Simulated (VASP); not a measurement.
BN:

```
B N
1.0
     1.25012    0.72176    3.25333
    -1.25012    0.72176    3.25333
     0.00000   -1.44352    3.25333
B N
1 1
Direct
  0.99969 0.99969 0.99969
  0.33274 0.33274 0.33274
```

Program: VASP 6.6.1. Alike in all runs: task single point; no spin polarisation; cell as given; cutoff (eV) 520.

Question: Order these runs on this cell by their pressure, lowest first.
A. level PBE; potentials or basis VASP PAW PBE potentials, release 64 (B, N); k mesh 12 × 12 × 12; smearing fermi-dirac 0.02 eV
B. level LDA; potentials or basis VASP PAW LDA potentials, release 64 (B, N); k mesh 12 × 12 × 12; smearing gaussian 0.01 eV
C. level r2SCAN+rVV10; potentials or basis VASP PAW PBE potentials, release 64 (B, N); k mesh 10 × 10 × 10; smearing fermi-dirac 0.02 eV

Answer: B (-3.1 GPa), C (0.4 GPa), A (4.7 GPa).

Caveats: the PAW data sets were made with another functional, which shifts forces and pressure a little (at least some runs); the cell stands under pressure (at least some runs); the cell stands under tension (at least some runs).

Run times: 3 timed runs behind this (inputs of 2 atoms) took 22 to 98 s of wall time each, on one MPI rank of Intel Xeon 6975P-C (Granite Rapids). For example: PBE single point, 22 s; LDA single point, 27 s. Launch command: `mpirun -np 1 vasp_std > vasp.out`. Each time covers all that its run computed. The hosts were shared, so the times are rough.
